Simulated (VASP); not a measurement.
A run of VASP 6.6.1 is set up as follows.

Contents of INCAR:

```
SYSTEM = Ga
PREC = Accurate
ENCUT = 520
EDIFF = 1E-7
ISMEAR = 0
SIGMA = 0.1
LREAL = .False.
LASPH = .True.
NELM = 100
ALGO = Normal
ISIF = 2
LWAVE = .False.
LCHARG = .True.
LDIPOL = .True.
IDIPOL = 3
DIPOL = 0.5 0.5 0.500
GGA = PS
LELF = .True.
LVHAR = .True.
LVACPOTAV = .True.
NBANDS = 76
```

The input KPOINTS:

```
Automatic mesh
0
Gamma
  8 8 1
  0 0 0
```

POSCAR

```
Ga
1.0
    4.4074112312      0.0000000000      0.0000000000
    0.0000000000      4.4897756759      0.0000000000
    0.0000000000      0.0000000000     23.4303328873
Ga
10
Direct
    0.8815121533      0.8851447356      0.3250542358
    1.0483633150      0.3832474548      0.3530329465
    0.5021866254      0.6159112920      0.3992742109
    0.7394002978      0.1125082390      0.4353216303
    0.2082508263      0.9199383198      0.4831466945
    0.4772950652      0.4199386900      0.5168533678
    0.9461452783      0.6125095058      0.5646785926
    0.1833562678      0.1159121575      0.6007256993
    0.6371794133      0.8832480819      0.6469670107
    0.8040312712      0.3851455635      0.6749456115
```

Potentials or basis: VASP PAW PBE potentials, release 64 (Ga_d).

Command:

```bash
$ cat potpaw_PBE.64/Ga_d/POTCAR > POTCAR
$ mpirun -np 1 vasp_std > vasp.out
```

**Question.** Predict the largest force.

**Answer.** 0.007 eV/Å.

**Question.** What does it give for the band gap on the k mesh?

**Answer.** Zero (bands 65 and 66 overlap by 1.11 eV).

Forces on the atoms (eV/Å):
```
Ga   0.001 -0.002 -0.004
Ga   0.005  0.002 -0.001
Ga   0.000 -0.005 -0.004
Ga  -0.002  0.005  0.001
Ga  -0.007  0.000  0.003
Ga   0.007  0.000 -0.003
Ga   0.002  0.005 -0.001
Ga   0.000 -0.005  0.004
Ga  -0.005  0.002  0.001
Ga  -0.001 -0.002  0.004
```

Caveat: the PAW data sets were made with another functional, which shifts forces and pressure a little.

Cost: the PBEsol single point behind this (10 atoms in its input) took 17 min (wall time) on one MPI rank of Intel Xeon 6975P-C (Granite Rapids). The host was shared, so the time is rough.
